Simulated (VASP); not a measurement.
# HfGe3 (P6_3/mmc) in VASP: single point with PBE

Aim: the single point of HfGe3 with PBE.

All numbers are computed with VASP 6.6.1; they aren't measurements. Logs are shortened: lines on timing, memory, paths and dates and some standing lists are left out, and cuts for length are marked.

## 1. The cell of the first run

It takes space group P6_3/mmc (No. 194, hexagonal). The conventional cell has a = 5.740 Å, b = 5.740 Å, c = 5.234 Å, α = 90.00°, β = 90.00°, γ = 120.00°. Within 3.8 Å of Hf (site symmetry -6m2) lie 12 Ge at 2.87 to 3.08 Å. Within 3.7 Å of Ge (site symmetry mm2) lie 8 Ge at 2.80 to 3.12 Å and 4 Hf at 2.87 to 3.08 Å.

## 2. Single point, PBE

The input, INCAR:

```
SYSTEM = HfGe3
  PREC = Accurate
  ENCUT = 520
  EDIFF = 1E-7
  ISMEAR = 0
  SIGMA = 0.1
  LREAL = .False.
  LASPH = .True.
  NELM = 60
  ALGO = Fast
  ISIF = 2
  LWAVE = .False.
  LCHARG = .False.
  GGA = PE
  NBANDS = 62
```

The input, KPOINTS:

```
Automatic mesh
0
Gamma
  6 6 8
  0 0 0
```

The input, POSCAR:

```
HfGe3
1.0
    5.7395820102      0.0000000000      0.0000000000
   -2.8697910051      4.9706238279      0.0000000000
    0.0000000000      0.0000000000      5.2336741288
Hf Ge
2 6
Direct
    0.3333333333      0.6666666667      0.2500000000
    0.6666666667      0.3333333333      0.7500000000
    0.8293002684      0.6586005368      0.2500000000
    0.1706997316      0.8293002684      0.7500000000
    0.3413994632      0.1706997316      0.2500000000
    0.1706997316      0.3413994632      0.7500000000
    0.8293002684      0.1706997316      0.2500000000
    0.6586005368      0.8293002684      0.7500000000
```

Potentials or basis: VASP PAW PBE potentials, release 64 (Hf_pv, Ge_d).

Command:

```console
cat potpaw_PBE.64/Hf_pv/POTCAR potpaw_PBE.64/Ge_d/POTCAR > POTCAR
mpirun -np 1 vasp_std > vasp.out
```

OUTCAR:

```text
SYSTEM = HfGe3
   PREC = Accurate
   ENCUT = 520
   EDIFF = 1E-7
   ISMEAR = 0
   LREAL = .False.
   LASPH = .True.
   NELM = 60
   ISIF = 2
   GGA = PE

 ion  position               nearest neighbor table
   1  0.333  0.667  0.250-   5 2.87   3 2.87   7 2.87   7 2.87   5 2.87   3 2.87   4 3.08   4 3.08
                             6 3.08   6 3.08   8 3.08   8 3.08
   2  0.667  0.333  0.750-   8 2.87   6 2.87   4 2.87   4 2.87   8 2.87   6 2.87   7 3.08   7 3.08
                             3 3.08   3 3.08   5 3.08   5 3.08
   3  0.829  0.659  0.250-   5 2.80   7 2.80   1 2.87   1 2.87   2 3.08   2 3.08
   4  0.171  0.829  0.750-   6 2.80   8 2.80   2 2.87   2 2.87   1 3.08   1 3.08
   5  0.341  0.171  0.250-   3 2.80   7 2.80   1 2.87   1 2.87   2 3.08   2 3.08
   6  0.171  0.341  0.750-   4 2.80   8 2.80   2 2.87   2 2.87   1 3.08   1 3.08
   7  0.829  0.171  0.250-   3 2.80   5 2.80   1 2.87   1 2.87   2 3.08   2 3.08
   8  0.659  0.829  0.750-   6 2.80   4 2.80   2 2.87   2 2.87   1 3.08   1 3.08

  LATTYP: Found a hexagonal cell.
 ALAT       =     5.7395820102
 C/A-ratio  =     0.9118563198

  Lattice vectors:

 A1 = (   5.7395820102,   0.0000000000,   0.0000000000)
 A2 = (  -2.8697910051,   4.9706238279,   0.0000000000)
 A3 = (   0.0000000000,   0.0000000000,   5.2336741288)

Analysis of symmetry for initial positions (statically):
=====================================================================
 Subroutine PRICEL returns:
 Original cell was already a primitive cell.

 Routine SETGRP: Setting up the symmetry group for a
 hexagonal supercell.

 Subroutine GETGRP returns: Found 24 space group operations
 (whereof 12 operations were pure point group operations)
 out of a pool of 24 trial point group operations.

The static configuration has the point symmetry D_3d.
 The point group associated with its full space group is D_6h.

Analysis of symmetry for dynamics (positions and initial velocities):
=====================================================================
 Subroutine PRICEL returns:
 Original cell was already a primitive cell.

 Routine SETGRP: Setting up the symmetry group for a
 hexagonal supercell.

 Subroutine GETGRP returns: Found 24 space group operations
 (whereof 12 operations were pure point group operations)
 out of a pool of 24 trial point group operations.

The dynamic configuration has the point symmetry D_3d.
 The point group associated with its full space group is D_6h.

 Subroutine INISYM returns: Found 24 space group operations
 (whereof 12 operations are pure point group operations),
 and found     1 'primitive' translations

----------------------------------------------------------------------------------------

                                     Primitive cell

  volume of cell :     149.3131

  direct lattice vectors                    reciprocal lattice vectors
     5.739582010  0.000000000  0.000000000     0.174228715  0.100590996  0.000000000
    -2.869791005  4.970623828  0.000000000     0.000000000  0.201181991  0.000000000
     0.000000000  0.000000000  5.233674129     0.000000000  0.000000000  0.191070360

  length of vectors
     5.739582010  5.739582010  5.233674129     0.201181991  0.201181991  0.191070360

  position of ions in fractional coordinates (direct lattice)
     0.333333333  0.666666667  0.250000000
     0.666666667  0.333333333  0.750000000
     0.829300268  0.658600537  0.250000000
     0.170699732  0.829300268  0.750000000
     0.341399463  0.170699732  0.250000000
     0.170699732  0.341399463  0.750000000
     0.829300268  0.170699732  0.250000000
     0.658600537  0.829300268  0.750000000

  ion indices of the primitive-cell ions
   primitive index   ion index
                 1           1
                 2           2
                 3           3
                 4           4
                 5           5
                 6           6
                 7           7
                 8           8

----------------------------------------------------------------------------------------

 KPOINTS: Automatic mesh

Automatic generation of k-mesh.
 Grid dimensions read from file:
 generate k-points for:    6    6    8

 Generating k-lattice:

  Cartesian coordinates                     Fractional coordinates (reciprocal lattice)
     0.029038119  0.016765166  0.000000000     0.166666667 -0.000000000  0.000000000
     0.000000000  0.033530332  0.000000000     0.000000000  0.166666667  0.000000000
     0.000000000  0.000000000  0.023883795     0.000000000  0.000000000  0.125000000

  Length of vectors
     0.033530332  0.033530332  0.023883795

  Shift w.r.t. Gamma in fractional coordinates (k-lattice)
     0.000000000  0.000000000  0.000000000

 Subroutine IBZKPT returns following result:
 ===========================================

 Found     35 irreducible k-points:

 Following reciprocal coordinates:
            Coordinates               Weight
  0.000000  0.000000  0.000000      1.000000
  0.166667  0.000000  0.000000      6.000000
  0.333333  0.000000  0.000000      6.000000
  0.500000 -0.000000  0.000000      3.000000
  0.166667  0.166667  0.000000      6.000000
  0.333333  0.166667  0.000000     12.000000
[... 16 lines left out ...]
  0.166667  0.000000  0.375000     12.000000
  0.333333  0.000000  0.375000     12.000000
 [... further k-points ...]
   k-points           NKPTS =     35   k-points in BZ     NKDIM =     35   number of bands    NBANDS=     62
   number of dos      NEDOS =    301   number of ions     NIONS =      8
   total plane-waves  NPLWV =  92160
   dimension x,y,z NGX =    48 NGY =   48 NGZ =   40
   dimension x,y,z NGXF=    96 NGYF=   96 NGZF=   80
   ions per type =               2   6
   NGX,Y,Z   is equivalent  to a cutoff of  13.90, 13.90, 12.71 a.u.
   NGXF,Y,Z  is equivalent  to a cutoff of  27.81, 27.81, 25.41 a.u.
 SYSTEM =  HfGe3
   PREC   = accura    normal or accurate (medium, high low for compatibility)
   ISTART =      0    job   : 0-new  1-cont  2-samecut
   ICHARG =      2    charge: 1-file 2-atom 10-const
   ISPIN  =      1    spin polarized calculation?
   LNONCOLLINEAR =      F non collinear calculations
   LSORBIT =      F    spin-orbit coupling
   LASPH  =      T    aspherical Exc in radial PAW
   ENCUT  =  520.0 eV  38.22 Ry    6.18 a.u.  10.67 10.67  9.73*2*pi/ulx,y,z
   NELM   =     60;   NELMIN=  2; NELMDL= -5     # of ELM steps
   EDIFF  = 0.1E-06   stopping-criterion for ELM
   LREAL  =      F    real-space projection
   EDIFFG = 0.1E-05   stopping-criterion for IOM
   NSW    =      0    number of steps for IOM
   IBRION =     -1    ionic relax: 0-MD 1-quasi-New 2-CG
   NFREE  =      0    steps in history (QN), initial steepest desc. (CG)
   ISIF   =      2    stress and relaxation
   ISYM   =      2    0-nonsym 1-usesym 2-fastsym
   POTIM  = 0.5000    time-step for ionic-motion
   TEBEG  =    0.0;   TEEND  =   0.0 temperature during run
   PSTRESS=    0.0 pullay stress
   NELECT =     104.0000    total number of electrons
   NUPDOWN=      -1.0000    fix difference up-down
   EMIN   =  10.00;   EMAX   =-10.00  energy-range for DOS
   EFERMI =   0.00;   METHOD = LEGACY
   ISMEAR =     0;   SIGMA  =   0.10  broadening in eV -4-tet -1-fermi 0-gaus
   EFERMI_NEDOS =   21; number of points for ismear=-14 and -15
   IALGO  =     68    algorithm
   IMIX   =      4    mixing-type and parameters
     AMIX     =   0.40;   BMIX     =  1.00
     AMIX_MAG =   1.60;   BMIX_MAG =  1.00
  volume/ion in A,a.u.               =      18.66       125.95
  Fermi-wavevector in a.u.,A,eV,Ry     =   1.451176  2.742324 28.652657  2.105911
  Thomas-Fermi vector in A             =   2.568703
   LORBIT       =      0    0 simple, 1 ext, 2 COOP (PROOUT), +10 PAW based schemes
   GGA     = PE    functional components
   LHFCALC =     F    Hartree Fock is set to
   AEXX    =    0.0000 exact exchange contribution
   IVDW    =     0    specifies the selected vdW correction
   LEPSILON=     F    determine dielectric tensor
   LRPA    =     F    only Hartree local field effects (RPA)
 non-spin polarized calculation
 RMM-DIIS sequential band-by-band and
 Gauss-broadening in eV      SIGMA  =   0.10
  energy-cutoff  :      520.00
  volume of cell :      149.31
 maximum number of plane-waves:      4051
 NGX is ok and might be reduce to    48

 number of electron     104.0000022 magnetization

 Free energy of the ion-electron system (eV)
  ---------------------------------------------------
  ext. energy  EPLUGINS =         0.00000000
  ---------------------------------------------------
  free energy    TOTEN  =       -47.63936399 eV

  energy without entropy =      -47.61962382  energy(sigma->0) =      -47.62949391

 E-fermi :   7.0095     XC(G=0): -11.5515

 val. band max:        7.0038852193   @ k =   0.3333   0.0000   0.1250
 cond. band min:       7.0115799239   @ k =   0.0000   0.0000   0.2500
 fundamental gap:      0.0076947046
 Fermi energy:         7.0094914478

 k-point     1 :       0.0000    0.0000    0.0000
  band No.  band energies     occupation
      1     -24.4717      2.00000
      2     -24.4717      2.00000
      3     -24.4665      2.00000
      4     -24.4547      2.00000
      5     -24.4547      2.00000
      6     -24.4443      2.00000
[... 54 lines left out ...]
     61      10.2665      0.00000
     62      10.6103      0.00000

 k-point     2 :       0.1667    0.0000    0.0000
  band No.  band energies     occupation
      1     -24.4729      2.00000
      2     -24.4725      2.00000
      3     -24.4652      2.00000
      4     -24.4570      2.00000
      5     -24.4547      2.00000
      6     -24.4457      2.00000
[... 54 lines left out ...]
     61      10.3183      0.00000
     62      11.2169      0.00000

 k-point     3 :       0.3333    0.0000    0.0000
  band No.  band energies     occupation
      1     -24.4750      2.00000
      2     -24.4738      2.00000
      3     -24.4619      2.00000
      4     -24.4616      2.00000
      5     -24.4546      2.00000
      6     -24.4491      2.00000
[... 1354 lines left out ...]
     61      10.4884      0.00000
     62      10.8408      0.00000

 k-point    24 :       0.3333    0.0000    0.3750
  band No.  band energies     occupation
      1     -24.4759      2.00000
      2     -24.4712      2.00000
      3     -24.4685      2.00000
      4     -24.4606      2.00000
      5     -24.4535      2.00000
      6     -24.4487      2.00000
[... 54 lines left out ...]
     61      10.4926      0.00000
     62      11.0093      0.00000

 [... further k-points ...]

------------------------ aborting loop because EDIFF is reached ----------------------------------------

  FORCE on cell =-STRESS in cart. coord.  units (eV):
  Direction    XX          YY          ZZ          XY          YZ          ZX
  --------------------------------------------------------------------------------------
  -------------------------------------------------------------------------------------
  Total       -0.2127740     -0.2127740     -0.2343679      0.0000000      0.0000000      0.0000000
  in kB       -2.2831333     -2.2831333     -2.5148425      0.0000000      0.0000000      0.0000000
  external PRESSURE =      -2.3603697 kB  Pullay stress =       0.0000000 kB

 VOLUME and BASIS-vectors are now :
 -----------------------------------------------------------------------------
  energy-cutoff  :      520.00
  volume of cell :      149.31
      direct lattice vectors                 reciprocal lattice vectors
     5.739582010  0.000000000  0.000000000     0.174228715  0.100590996  0.000000000
    -2.869791005  4.970623828  0.000000000     0.000000000  0.201181991  0.000000000
     0.000000000  0.000000000  5.233674129     0.000000000  0.000000000  0.191070360

 POSITION                                       TOTAL-FORCE (eV/Angst)
 -----------------------------------------------------------------------------------
     -0.00000      3.31375      1.30842         0.000000     -0.000000      0.000000
      2.86979      1.65687      3.92526         0.000000      0.000000      0.000000
      2.86979      3.27366      1.30842         0.000000     -0.004311      0.000000
     -1.40017      4.12214      3.92526         0.003733     -0.002155     -0.000000
      1.46962      0.84848      1.30842         0.003733      0.002155      0.000000
      0.00000      1.69697      3.92526         0.000000      0.004311     -0.000000
      4.26996      0.84848      1.30842        -0.003733      0.002155      0.000000
      1.40017      4.12214      3.92526        -0.003733     -0.002155      0.000000
 -----------------------------------------------------------------------------------
    total drift:                                0.000000     -0.000000      0.000000

  FREE ENERGIE OF THE ION-ELECTRON SYSTEM (eV)
  ---------------------------------------------------
  free  energy   TOTEN  =       -47.6393639868 eV

  energy  without entropy=      -47.6196238249  energy(sigma->0) =      -47.62949391
```

Wall time 20 min (1 thread of Oxide Virtual Turin-like, shared host); peak memory 0.4 GiB.

Results:

```
Free energy            : -47.6394 eV
Pressure               : -0.2 GPa
Largest force          : 0.004 eV/Å
Band gap on the k mesh : zero (bands 52 and 53 overlap by 2.88 eV)
```

Forces on the atoms (eV/Å):
```
Hf   0.000  0.000  0.000
Hf   0.000  0.000  0.000
Ge   0.000 -0.004  0.000
Ge   0.004 -0.002  0.000
Ge   0.004  0.002  0.000
Ge   0.000  0.004  0.000
Ge  -0.004  0.002  0.000
Ge  -0.004 -0.002  0.000
```

Levels at points of the mesh, in eV from the Fermi level:
```
           k point  band 49  band 50  band 51  band 52  band 53  band 54  band 55  band 56
(0.00, 0.00, 0.00)    -1.86    -1.73    -1.73    -1.53    -1.53     1.08     1.43     1.72
(0.50, 0.00, 0.00)    -1.75    -0.84    -0.37     0.08     0.35     0.44     0.68     1.37
(0.00, 0.00, 0.50)    -2.59    -2.59     1.35     1.35     1.51     1.51     1.51     1.51
(0.50, 0.00, 0.50)    -0.68    -0.68    -0.45    -0.45    -0.17    -0.17     1.29     1.29
```

Caveat: spin-orbit coupling is left out, which moves the levels of the heavy elements.
